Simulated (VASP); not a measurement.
A run of VASP 6.6.1 is set up as follows.

INCAR

```
SYSTEM = Rh
PREC = Accurate
ENCUT = 520
EDIFF = 1E-8
ISMEAR = -1
SIGMA = 0.08
LREAL = .False.
LASPH = .True.
NELM = 100
ALGO = Normal
ISIF = 2
LWAVE = .False.
LCHARG = .False.
GGA = PE
LEFG = .True.
NBANDS = 22
```

Contents of KPOINTS:

```
regular mesh
0
Gamma
  11 11 11
  0 0 0
```

Contents of POSCAR:

```
Rh
1.0
    0.0000000000      2.8020285642      2.8020285642
    2.8020285642      0.0000000000      2.8020285642
    2.8020285642      2.8020285642      0.0000000000
Rh
2
Direct
    0.0000000000      0.0000000000      0.0000000000
    0.2500000000      0.2500000000      0.2500000000
```

Potentials or basis: VASP PAW PBE potentials, release 64 (Rh_pv).

Run with:

```bash
$ cat potpaw_PBE.64/Rh_pv/POTCAR > POTCAR
$ mpirun -np 1 vasp_std > vasp.out
```

Task: What does it give for the band gap on the k mesh?

Result: Zero (bands 15 and 16 overlap by 1.03 eV).

Task: What does it give for the pressure?

Result: -5.4 GPa.

Caveat: the cell stands under tension.

Run time: the VASP run behind this (2 atoms in its input) took 79 s (wall time) on one MPI rank of AMD EPYC 7R13. The host was shared, so the time is rough.
